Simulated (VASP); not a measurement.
# Al in VASP: single point with LDA

Aim: the single point of Al with LDA.

Everything below comes from runs of VASP 6.6.1. Logs are shortened: lines on timing, memory, paths and dates and some standing lists are left out, and cuts for length are marked.

### 1 The cell of the first run

The cell holds a slab with vacuum, 4 atoms: a = 2.862 Å, b = 2.862 Å, c = 27.746 Å, α = 90.00°, β = 90.00°, γ = 120.00°.

### 2 Single point, LDA

The input, INCAR:

```
SYSTEM = Al
PREC = Accurate
ENCUT = 400
EDIFF = 1E-6
ISMEAR = 1
SIGMA = 0.1
LREAL = .FALSE.
LASPH = .TRUE.
NELM = 120
ALGO = Normal
ISIF = 2
LWAVE = .FALSE.
LCHARG = .FALSE.
LDIPOL = .TRUE.
IDIPOL = 3
DIPOL = 0.5 0.5 0.661
NBANDS = 14
GGA_COMPAT = .FALSE.
NELMDL = -8
```

The input, KPOINTS:

```
Automatic mesh
0
G
  15 15 1
  0 0 0
```

The input, POSCAR:

```
Al
1.0
    2.8621935678      0.0000000000      0.0000000000
   -1.4310967839      2.4787323403      0.0000000000
    0.0000000000      0.0000000000     27.7461272249
Al
4
Direct
    0.0000000000      1.0000000000      0.5371636560
    0.6666666667      0.3333333333      0.6187689768
    0.3333333333      0.6666666667      0.7022095131
    0.0000000000      1.0000000000      0.7859593540
```

Potentials or basis: VASP PAW LDA potentials, release 64 (Al).

Launch:

```console
cat potpaw_LDA.64/Al/POTCAR > POTCAR
mpirun -np 1 vasp_std > vasp.out
```

OUTCAR:

```text
SYSTEM = Al
   PREC = Accurate
   ENCUT = 400
   EDIFF = 1E-6
   ISMEAR = 1
   LREAL = .FALSE.
   LASPH = .TRUE.
   NELM = 120
   ISIF = 2
   NELMDL = -8

 ion  position               nearest neighbor table
   1  0.000  0.000  0.537-   2 2.80   2 2.80   2 2.80
   2  0.667  0.333  0.619-   1 2.80   1 2.80   1 2.80   3 2.84   3 2.84   3 2.84
   3  0.333  0.667  0.702-   2 2.84   2 2.84   2 2.84   4 2.85   4 2.85   4 2.85
   4  0.000  0.000  0.786-   3 2.85   3 2.85   3 2.85

  LATTYP: Found a hexagonal cell.
 ALAT       =     2.8621935678
 C/A-ratio  =     9.6940079585

  Lattice vectors:

 A1 = (   2.8621935678,   0.0000000000,   0.0000000000)
 A2 = (  -1.4310967839,   2.4787323403,   0.0000000000)
 A3 = (   0.0000000000,   0.0000000000,  27.7461272249)

Analysis of symmetry for initial positions (statically):
=====================================================================
 Subroutine PRICEL returns:
 Original cell was already a primitive cell.

 Routine SETGRP: Setting up the symmetry group for a
 hexagonal supercell.

 Subroutine GETGRP returns: Found  6 space group operations
 (whereof  6 operations were pure point group operations)
 out of a pool of 24 trial point group operations.

The static configuration has the point symmetry C_3v.

Analysis of symmetry for dynamics (positions and initial velocities):
=====================================================================
 Subroutine PRICEL returns:
 Original cell was already a primitive cell.

 Routine SETGRP: Setting up the symmetry group for a
 hexagonal supercell.

 Subroutine GETGRP returns: Found  6 space group operations
 (whereof  6 operations were pure point group operations)
 out of a pool of 24 trial point group operations.

The dynamic configuration has the point symmetry C_3v.

 Subroutine INISYM returns: Found  6 space group operations
 (whereof  6 operations are pure point group operations),
 and found     1 'primitive' translations

----------------------------------------------------------------------------------------

                                     Primitive cell

  volume of cell :     196.8480

  direct lattice vectors                    reciprocal lattice vectors
     2.862193568  0.000000000  0.000000000     0.349382380  0.201716011  0.000000000
    -1.431096784  2.478732340  0.000000000     0.000000000  0.403432022  0.000000000
     0.000000000  0.000000000 27.746127225     0.000000000  0.000000000  0.036041066

  length of vectors
     2.862193568  2.862193568 27.746127225     0.403432022  0.403432022  0.036041066

  position of ions in fractional coordinates (direct lattice)
     0.000000000  0.000000000  0.537163656
     0.666666667  0.333333333  0.618768977
     0.333333333  0.666666667  0.702209513
     0.000000000  0.000000000  0.785959354

  ion indices of the primitive-cell ions
   primitive index   ion index
                 1           1
                 2           2
                 3           3
                 4           4

----------------------------------------------------------------------------------------

 KPOINTS: Automatic mesh

Automatic generation of k-mesh.
 Grid dimensions read from file:
 generate k-points for:   15   15    1

 Generating k-lattice:

  Cartesian coordinates                     Fractional coordinates (reciprocal lattice)
     0.023292159  0.013447734  0.000000000     0.066666667  0.000000000  0.000000000
     0.000000000  0.026895468  0.000000000     0.000000000  0.066666667  0.000000000
     0.000000000  0.000000000  0.036041066     0.000000000  0.000000000  1.000000000

  Length of vectors
     0.026895468  0.026895468  0.036041066

  Shift w.r.t. Gamma in fractional coordinates (k-lattice)
     0.000000000  0.000000000  0.000000000

 Subroutine IBZKPT returns following result:
 ===========================================

 Found     27 irreducible k-points:

 Following reciprocal coordinates:
            Coordinates               Weight
  0.000000  0.000000  0.000000      1.000000
  0.066667  0.000000  0.000000      6.000000
  0.133333  0.000000  0.000000      6.000000
  0.200000  0.000000  0.000000      6.000000
  0.266667  0.000000  0.000000      6.000000
  0.333333  0.000000  0.000000      6.000000
[... 16 lines left out ...]
  0.333333  0.200000  0.000000     12.000000
  0.400000  0.200000  0.000000      6.000000
 [... further k-points ...]
   k-points           NKPTS =     27   k-points in BZ     NKDIM =     27   number of bands    NBANDS=     14
   number of dos      NEDOS =    301   number of ions     NIONS =      4
   total plane-waves  NPLWV =  76800
   dimension x,y,z NGX =    20 NGY =   20 NGZ =  192
   dimension x,y,z NGXF=    40 NGYF=   40 NGZF=  384
   ions per type =               4
   NGX,Y,Z   is equivalent  to a cutoff of  11.62, 11.62, 11.50 a.u.
   NGXF,Y,Z  is equivalent  to a cutoff of  23.23, 23.23, 23.01 a.u.
 SYSTEM =  Al
   PREC   = accura    normal or accurate (medium, high low for compatibility)
   ISTART =      0    job   : 0-new  1-cont  2-samecut
   ICHARG =      2    charge: 1-file 2-atom 10-const
   ISPIN  =      1    spin polarized calculation?
   LNONCOLLINEAR =      F non collinear calculations
   LSORBIT =      F    spin-orbit coupling
   LASPH  =      T    aspherical Exc in radial PAW
   ENCUT  =  400.0 eV  29.40 Ry    5.42 a.u.   4.67  4.67 45.25*2*pi/ulx,y,z
   NELM   =    120;   NELMIN=  2; NELMDL= -8     # of ELM steps
   EDIFF  = 0.1E-05   stopping-criterion for ELM
   LREAL  =      F    real-space projection
   EDIFFG = 0.1E-04   stopping-criterion for IOM
   NSW    =      0    number of steps for IOM
   IBRION =     -1    ionic relax: 0-MD 1-quasi-New 2-CG
   NFREE  =      0    steps in history (QN), initial steepest desc. (CG)
   ISIF   =      2    stress and relaxation
   ISYM   =      2    0-nonsym 1-usesym 2-fastsym
   POTIM  = 0.5000    time-step for ionic-motion
   TEBEG  =    0.0;   TEEND  =   0.0 temperature during run
   PSTRESS=    0.0 pullay stress
   NELECT =      12.0000    total number of electrons
   NUPDOWN=      -1.0000    fix difference up-down
   EMIN   =  10.00;   EMAX   =-10.00  energy-range for DOS
   EFERMI =   0.00;   METHOD = LEGACY
   ISMEAR =     1;   SIGMA  =   0.10  broadening in eV -4-tet -1-fermi 0-gaus
   EFERMI_NEDOS =   21; number of points for ismear=-14 and -15
   IALGO  =     38    algorithm
   IMIX   =      4    mixing-type and parameters
     AMIX     =   0.40;   BMIX     =  1.00
     AMIX_MAG =   1.60;   BMIX_MAG =  1.00
  volume/ion in A,a.u.               =      49.21       332.10
  Fermi-wavevector in a.u.,A,eV,Ry     =   0.644305  1.217560  5.648174  0.415129
  Thomas-Fermi vector in A             =   1.711590
   LORBIT       =      0    0 simple, 1 ext, 2 COOP (PROOUT), +10 PAW based schemes
   GGA     = CA    functional components
   LHFCALC =     F    Hartree Fock is set to
   AEXX    =    0.0000 exact exchange contribution
   IVDW    =     0    specifies the selected vdW correction
   LEPSILON=     F    determine dielectric tensor
   LRPA    =     F    only Hartree local field effects (RPA)
 non-spin polarized calculation
 Methfessel and Paxton  Order N= 1 SIGMA  =   0.10
  energy-cutoff  :      400.00
  volume of cell :      196.85
 maximum number of plane-waves:      3619
 NGX is ok and might be reduce to    20

 dipolmoment           0.000000      0.000000      0.000679 electrons x Angstroem

 number of electron      12.0000000 magnetization

 dipolmoment           0.000000      0.000000     -0.000658 electrons x Angstroem

 Free energy of the ion-electron system (eV)
  ---------------------------------------------------
  ext. energy  EPLUGINS =         0.00000000
  ---------------------------------------------------
  free energy    TOTEN  =       -15.83683122 eV

  energy without entropy =      -15.83482660  energy(sigma->0) =      -15.83616301

 E-fermi :  -0.1642     XC(G=0):  -4.1627

 val. band max:       -0.1724410422   @ k =   0.1333   0.0000   0.0000
 cond. band min:      -0.1551237072   @ k =   0.4667   0.0667   0.0000
 fundamental gap:      0.0173173350
 Fermi energy:        -0.1642297535

 k-point     1 :       0.0000    0.0000    0.0000
  band No.  band energies     occupation
      1     -10.9949      2.00000
      2      -9.9493      2.00000
      3      -8.2268      2.00000
      4      -5.9591      2.00000
      5      -3.4845      2.00000
      6      -0.5689      2.00000
      7       2.0081      0.00000
      8       3.5049      0.00000
      9       4.0302      0.00000
     10       4.6817      0.00000
     11       4.8357      0.00000
     12       6.2917      0.00000
     13       6.3414      0.00000
     14       8.3669      0.00000

 k-point     2 :       0.0667    0.0000    0.0000
  band No.  band energies     occupation
      1     -10.8883      2.00000
      2      -9.8433      2.00000
      3      -8.1217      2.00000
      4      -5.8541      2.00000
      5      -3.3846      2.00000
      6      -0.4693      2.00014
      7       2.1076      0.00000
      8       3.6091      0.00000
      9       4.1373      0.00000
     10       4.7857      0.00000
     11       4.9406      0.00000
     12       6.3929      0.00000
     13       6.4378      0.00000
     14       8.4094      0.00000
[... 343 lines left out ...]
      1      -5.8688      2.00000
      2      -4.8599      2.00000
      3      -3.2254      2.00000
      4      -2.8415      2.00000
      5      -1.8721      2.00000
      6      -0.8798      2.00000
      7      -0.1500      0.76259
      8       0.1918     -0.00001
      9       1.1885     -0.00000
     10       1.5464     -0.00000
     11       2.2741      0.00000
     12       3.0243      0.00000
     13       4.2989      0.00000
     14       4.5860      0.00000

 k-point    24 :       0.4000    0.2000    0.0000
  band No.  band energies     occupation
      1      -4.4688      2.00000
      2      -4.4148      2.00000
      3      -3.4744      2.00000
      4      -3.4522      2.00000
      5      -2.0218      2.00000
      6      -1.4391      2.00000
      7      -0.1185      0.30822
      8       0.2125     -0.00000
      9       0.8728     -0.00000
     10       1.4376     -0.00000
     11       2.6490      0.00000
     12       2.9309      0.00000
     13       3.0605      0.00000
     14       4.9321      0.00000

 [... further k-points ...]

------------------------ aborting loop because EDIFF is reached ----------------------------------------

 vacuum level on the upper side and lower side of the slab       (xc-potential included)        -0.201        -0.187

  FORCE on cell =-STRESS in cart. coord.  units (eV):
  Direction    XX          YY          ZZ          XY          YZ          ZX
  --------------------------------------------------------------------------------------
  -------------------------------------------------------------------------------------
  Total       -2.4279911     -2.4279911     -0.2467555     -0.0000000      0.0000000     -0.0000000
  in kB      -19.7618076    -19.7618076     -2.0083826     -0.0000000      0.0000000     -0.0000000
  external PRESSURE =     -13.8439993 kB  Pullay stress =       0.0000000 kB

 VOLUME and BASIS-vectors are now :
 -----------------------------------------------------------------------------
  energy-cutoff  :      400.00
  volume of cell :      196.85
      direct lattice vectors                 reciprocal lattice vectors
     2.862193568  0.000000000  0.000000000     0.349382380  0.201716011  0.000000000
    -1.431096784  2.478732340  0.000000000     0.000000000  0.403432022  0.000000000
     0.000000000  0.000000000 27.746127225     0.000000000  0.000000000  0.036041066

 POSITION                                       TOTAL-FORCE (eV/Angst)
 -----------------------------------------------------------------------------------
      0.00000      0.00000     14.90421        -0.000000      0.000000     -0.099212
      1.43110      0.82624     17.16844         0.000000     -0.000000      0.234162
     -0.00000      1.65249     19.48359         0.000000      0.000000     -0.068814
      0.00000      0.00000     21.80733        -0.000000      0.000000     -0.066136
 -----------------------------------------------------------------------------------
    total drift:                                0.000000     -0.000000     -0.000031

  FREE ENERGIE OF THE ION-ELECTRON SYSTEM (eV)
  ---------------------------------------------------
  free  energy   TOTEN  =       -15.8368312196 eV

  energy  without entropy=      -15.8348265985  energy(sigma->0) =      -15.83616301

 vacuum level on the upper side and lower side of the slab         3.946         3.960
```

It took 86 s on 1 thread of Intel Xeon 8481C, shared host; peak memory 0.22 GiB.

Results:

* Free energy: -15.8368 eV
* Largest force: 0.234 eV/Å
* Band gap on the k mesh: zero (bands 6 and 7 overlap by 1.89 eV)

Forces on the atoms (eV/Å):
```
Al   0.000  0.000 -0.099
Al   0.000  0.000  0.234
Al   0.000  0.000 -0.069
Al   0.000  0.000 -0.066
```
